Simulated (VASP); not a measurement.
# SiO2 (P4_2/mnm) in VASP: further runs, part 3 of 3

VASP 6.6.1. The steps go on from the part before.

**6. Single point, r2SCAN**

This run uses another cell than the first one, of 7.79 Å³/atom.

POSCAR

```
SiO2
1.0
    4.1851909281      0.0000000000      0.0000000000
    0.0000000000      4.1851909281      0.0000000000
    0.0000000000      0.0000000000      2.6688388331
Si O
2 4
Direct
    0.5000000000      0.5000000000      0.5000000000
    0.0000000000      0.0000000000      0.0000000000
    0.1938988860      0.8061011140      0.5000000000
    0.8061011140      0.1938988860      0.5000000000
    0.3061011140      0.3061011140      0.0000000000
    0.6938988860      0.6938988860      0.0000000000
```

INCAR.step1

```
SYSTEM = SiO2
  PREC = Accurate
  ENCUT = 520
  ISMEAR = 0
  SIGMA = 0.01
  LREAL = .FALSE.
  LASPH = .TRUE.
  NELM = 60
  NBANDS = 25
  GGA = PE
  ALGO = Normal
  EDIFF = 1E-4
  LWAVE = .TRUE.
  LCHARG = .FALSE.
```

INCAR.step2

```
SYSTEM = SiO2
  PREC = Accurate
  ENCUT = 520
  EDIFF = 1E-7
  ISMEAR = 0
  SIGMA = 0.01
  LREAL = .FALSE.
  LASPH = .TRUE.
  NELM = 60
  ALGO = Normal
  ISIF = 2
  LWAVE = .FALSE.
  LCHARG = .FALSE.
  METAGGA = R2SCAN
  LMIXTAU = .TRUE.
  NBANDS = 25
  ISTART = 1
```

KPOINTS

```
regular mesh
0
G
  6 6 10
  0 0 0
```

Potentials or basis: VASP PAW PBE potentials, release 64 (Si, O).

On the command line:

```
cat potpaw_PBE.64/Si/POTCAR potpaw_PBE.64/O/POTCAR > POTCAR
cp INCAR.step1 INCAR
mpirun -np 1 vasp_std > vasp.out
cp INCAR.step2 INCAR
mpirun -np 1 vasp_std > vasp.out
```

OUTCAR:

```text
SYSTEM = SiO2
   PREC = Accurate
   ENCUT = 520
   EDIFF = 1E-7
   ISMEAR = 0
   LREAL = .FALSE.
   LASPH = .TRUE.
   NELM = 60
   ISIF = 2
   METAGGA = R2SCAN
   ISTART = 1

 ion  position               nearest neighbor table
   1  0.500  0.500  0.500-   5 1.76   6 1.76   5 1.76   6 1.76   3 1.81   4 1.81
   2  0.000  0.000  0.000-   3 1.76   4 1.76   3 1.76   4 1.76   5 1.81   6 1.81
   3  0.194  0.806  0.500-   2 1.76   2 1.76   1 1.81
   4  0.806  0.194  0.500-   2 1.76   2 1.76   1 1.81
   5  0.306  0.306  0.000-   1 1.76   1 1.76   2 1.81
   6  0.694  0.694  0.000-   1 1.76   1 1.76   2 1.81

  LATTYP: Found a simple tetragonal cell.
 ALAT       =     4.1851909281
 C/A-ratio  =     0.6376862798

  Lattice vectors:

 A1 = (   4.1851909281,   0.0000000000,   0.0000000000)
 A2 = (   0.0000000000,   4.1851909281,   0.0000000000)
 A3 = (   0.0000000000,   0.0000000000,   2.6688388331)

Analysis of symmetry for initial positions (statically):
=====================================================================
 Subroutine PRICEL returns:
[... 185 lines left out ...]
 cond. band min:      14.2971378572   @ k =   0.0000   0.0000   0.0000
 fundamental gap:      6.5089514422
 Fermi energy:         7.8713150684

 k-point     1 :       0.0000    0.0000    0.0000
  band No.  band energies     occupation
      1     -15.7435      2.00000
      2     -12.1600      2.00000
      3     -12.1600      2.00000
      4     -11.9008      2.00000
      5      -3.2429      2.00000
      6       1.2824      2.00000
[... 661 lines left out ...]
     24      21.4900      0.00000
     25      23.0125      0.00000

 [... further k-points ...]

------------------------ aborting loop because EDIFF is reached ----------------------------------------

  FORCE on cell =-STRESS in cart. coord.  units (eV):
  Direction    XX          YY          ZZ          XY          YZ          ZX
  --------------------------------------------------------------------------------------
  -------------------------------------------------------------------------------------
  Total        0.0318618      0.0318618      0.2936248     -0.0000000      0.0000000      0.0000000
  in kB        1.0920139      1.0920139     10.0635327     -0.0000000      0.0000000      0.0000000
  external PRESSURE =       4.0825201 kB  Pullay stress =       0.0000000 kB

 VOLUME and BASIS-vectors are now :
 -----------------------------------------------------------------------------
  energy-cutoff  :      520.00
  volume of cell :       46.75
      direct lattice vectors                 reciprocal lattice vectors
     4.185190928  0.000000000  0.000000000     0.238937725  0.000000000  0.000000000
     0.000000000  4.185190928  0.000000000     0.000000000  0.238937725  0.000000000
     0.000000000  0.000000000  2.668838833     0.000000000  0.000000000  0.374694788

 POSITION                                       TOTAL-FORCE (eV/Angst)
 -----------------------------------------------------------------------------------
      2.09260      2.09260      1.33442         0.000000      0.000000      0.000000
      0.00000      0.00000      0.00000         0.000000      0.000000      0.000000
      0.81150      3.37369      1.33442         0.015179     -0.015179     -0.000000
      3.37369      0.81150      1.33442        -0.015179      0.015179      0.000000
      1.28109      1.28109      0.00000        -0.015179     -0.015179     -0.000000
      2.90410      2.90410      0.00000         0.015179      0.015179      0.000000
 -----------------------------------------------------------------------------------
    total drift:                                0.000000     -0.000000     -0.000000

  FREE ENERGIE OF THE ION-ELECTRON SYSTEM (eV)
  ---------------------------------------------------
  free  energy   TOTEN  =       -58.7856477284 eV

  energy  without entropy=      -58.7856477284  energy(sigma->0) =      -58.78564773
```

OSZICAR.step1:

```text
N       E                     dE             d eps       ncg     rms          rms(c)
DAV:   1     0.138125024042E+03    0.13813E+03   -0.17744E+04  3016   0.124E+03
DAV:   2    -0.437786477343E+02   -0.18190E+03   -0.17427E+03  3834   0.279E+02
DAV:   3    -0.508607648700E+02   -0.70821E+01   -0.70490E+01  3978   0.524E+01
DAV:   4    -0.509062463016E+02   -0.45481E-01   -0.45467E-01  3514   0.489E+00
DAV:   5    -0.509065956443E+02   -0.34934E-03   -0.34928E-03  4050   0.411E-01    0.175E+01
DAV:   6    -0.462076434782E+02    0.46990E+01   -0.13204E+01  3824   0.244E+01    0.806E+00
DAV:   7    -0.462489244642E+02   -0.41281E-01   -0.77555E-01  3793   0.512E+00    0.293E+00
DAV:   8    -0.462630640524E+02   -0.14140E-01   -0.25876E-02  3724   0.139E+00    0.109E+00
DAV:   9    -0.462696853368E+02   -0.66213E-02   -0.96352E-03  3839   0.831E-01    0.264E-01
DAV:  10    -0.462698888969E+02   -0.20356E-03   -0.44036E-04  3733   0.151E-01    0.427E-02
DAV:  11    -0.462698720828E+02    0.16814E-04   -0.70097E-05  2466   0.626E-02
   1 F= -.46269872E+02 E0= -.46269872E+02  d E =-.121991E-12
```

Run time: 62 s. Hardware: 1 thread of Intel Xeon 6975P-C (Granite Rapids), shared host; peak memory 0.19 GiB.

Results:

* Free energy: -58.7856 eV
* Pressure: 0.4 GPa
* Largest force: 0.021 eV/Å
* Band gap on the k mesh: 6.51 eV

Forces on the atoms (eV/Å):
```
Si   0.000  0.000  0.000
Si   0.000  0.000  0.000
O    0.015 -0.015  0.000
O   -0.015  0.015  0.000
O   -0.015 -0.015  0.000
O    0.015  0.015  0.000
```

Stress tensor (GPa, compression positive):
```
0.11 0.00 0.00
0.00 0.11 0.00
0.00 0.00 1.01
```

Levels at points of the mesh, in eV from the valence-band top:
| k point | band 14 | band 15 | band 16 | band 17 | band 18 | band 19 |
| --- | --- | --- | --- | --- | --- | --- |
| (0.00, 0.00, 0.00) | -0.88 | -0.88 | 0.00 | 6.51 | 7.64 | 9.47 |
| (0.50, 0.00, 0.00) | -2.72 | -1.08 | -1.08 | 8.70 | 8.70 | 10.05 |
| (0.50, 0.50, 0.00) | -2.68 | -2.32 | -2.32 | 8.39 | 8.39 | 11.05 |
| (0.00, 0.00, 0.50) | -3.10 | -2.71 | -2.71 | 10.14 | 10.14 | 13.74 |
| (0.50, 0.00, 0.50) | -2.31 | -1.80 | -1.80 | 9.81 | 9.81 | 10.88 |
| (0.50, 0.50, 0.50) | -1.78 | -1.60 | -1.60 | 8.15 | 8.15 | 12.00 |

Caveat: the PAW data sets were made with another functional, which shifts forces and pressure a little. A k mesh can miss the band edges.

**7. The runs side by side**

| level | cell | k mesh | smearing | gap on the mesh (eV) | pressure (GPa) | largest force (eV/Å) |
| --- | --- | --- | --- | --- | --- | --- |
| PBEsol | a = 4.195, b = 4.195, c = 2.678 Å, 6 atoms, atomic positions A | 6 × 6 × 8 | fermi-dirac 0.02 eV | 5.36 | 0.7 | 0.04 |
| PBE | a = 4.237, b = 4.237, c = 2.690 Å, 6 atoms, atomic positions B | 6 × 6 × 8 | fermi-dirac 0.02 eV | 5.02 | 0.1 | 0.02 |
| PBE | a = 4.185, b = 4.185, c = 2.669 Å, 6 atoms, atomic positions A | 6 × 6 × 10 | fermi-dirac 0.02 eV | 5.54 | 9.8 | 0.10 |
| r2SCAN | a = 4.185, b = 4.185, c = 2.669 Å, 6 atoms, atomic positions A | 6 × 6 × 8 | fermi-dirac 0.02 eV | 6.51 | 0.4 | 0.02 |
| r2SCAN | a = 4.185, b = 4.185, c = 2.669 Å, 6 atoms, atomic positions A | 6 × 6 × 10 | gaussian 0.01 eV | 6.51 | 0.4 | 0.02 |

Alike in all rows: task single point; potentials or basis VASP PAW PBE potentials, release 64 (Si, O); no spin polarisation; cutoff (eV) 520.

Caveats: the PAW data sets were made with another functional, which shifts forces and pressure a little (at least some runs); the cell stands under pressure (at least some runs).

Absolute energies hang on the potentials; compare differences alone.
